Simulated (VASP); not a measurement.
AlCo (CsCl type): single point with HSE06

AlCo (CsCl type):

```
Co Al
1.0
     2.80169    0.00000    0.00000
     0.00000    2.80169    0.00000
     0.00000    0.00000    2.80169
Co Al
1 1
Direct
  0.00000 0.00000 0.00000
  0.50000 0.50000 0.50000
```

* Program: VASP 6.6.1
* Task: single point
* Functional: HSE06
* Potentials or basis: VASP PAW PBE potentials, release 64 (Co, Al)
* Cutoff: 520 eV
* k mesh: 4 × 4 × 4
* Occupations: fermi-dirac, width 0.1 eV
* Spin: no spin polarisation

The pressure is 3.6 GPa and the band gap on the k mesh is zero (bands 6 and 7 overlap by 2.61 eV).

Levels at points of the mesh, in eV from the Fermi level:
| k point | band 3 | band 4 | band 5 | band 6 | band 7 | band 8 | band 9 | band 10 |
| --- | --- | --- | --- | --- | --- | --- | --- | --- |
| (0.00, 0.00, 0.00) | -3.88 | -2.46 | -2.46 | -2.46 | 7.07 | 7.07 | 7.07 | 10.19 |
| (0.50, 0.00, 0.00) | -3.41 | -3.41 | -3.18 | -2.35 | 0.78 | 9.40 | 12.06 | 12.06 |
| (0.50, 0.50, 0.00) | -3.21 | -3.21 | -3.20 | -3.20 | 0.11 | 3.46 | 3.84 | 14.56 |
| (0.50, 0.50, 0.50) | -5.66 | 0.02 | 0.02 | 2.69 | 2.69 | 2.69 | 5.38 | 5.92 |

Wall time 4.3 min on 1 thread of Intel Xeon 8259CL, with other jobs on the host, peak memory 0.24 GiB.

Caveat: the k points lie up to 0.56 Å⁻¹ apart, too coarse for converged energies and pressures of a metal; the PAW data sets were made with another functional, which shifts forces and pressure a little; the run has no spin polarisation. Spin polarisation is off, so any magnetic state and its effect on volume and gap are missing.
